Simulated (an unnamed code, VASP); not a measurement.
One calculation of Si, two programs

```
Si
1.0
    -2.33312    2.33312    1.37321
     2.33312   -2.33312    1.37321
     2.33312    2.33312   -1.37321
Si
2
Direct
  0.25000 0.75000 0.50000
  0.50000 0.50000 0.00000
```

Alike in both runs: task single point; functional r2SCAN; k mesh 22 × 22 × 22; occupations gaussian, width 0.15 eV; no spin polarisation.

|  | VASP | unnamed code |
| --- | --- | --- |
| version | VASP 6.6.1 | unnamed code |
| potentials or method | VASP PAW PBE potentials, release 64 (Si) | scalar-relativistic, plane waves, PAW |
| plane-wave cutoff (eV) | 520 | 500 |
| valence electrons in the cell | 8 | 8 |

|  | VASP | unnamed code | unnamed code less VASP |
| --- | --- | --- | --- |
| gap on the k mesh at the Fermi level (eV) | none | none | - |
| pressure (GPa) | 3.6 | 3.7 | +0.13 |
| traceless stress, the component that is largest in VASP (GPa) | -4.07 | -4.20 | -0.130 |

VASP's potentials were made for PBE, not for r2SCAN. A gap of «none» marks a metal or a gap that the smearing closes. The functional is the same, so the differences come from potentials, cutoffs and numerics.

Cost of the runs:

- unnamed code: 30 s of wall time on 1 thread of an Arm Neoverse V2, started by `dft run input.yaml --threads 1 --pin off --max-ram 2560MiB --backend cpu --events-out ev --progress --plain --runs-dir out`.

Each run was timed once on a shared host, so it is rough. A run may also have computed things that aren't shown. The unnamed code was a development build. These times show the scale of the cost.
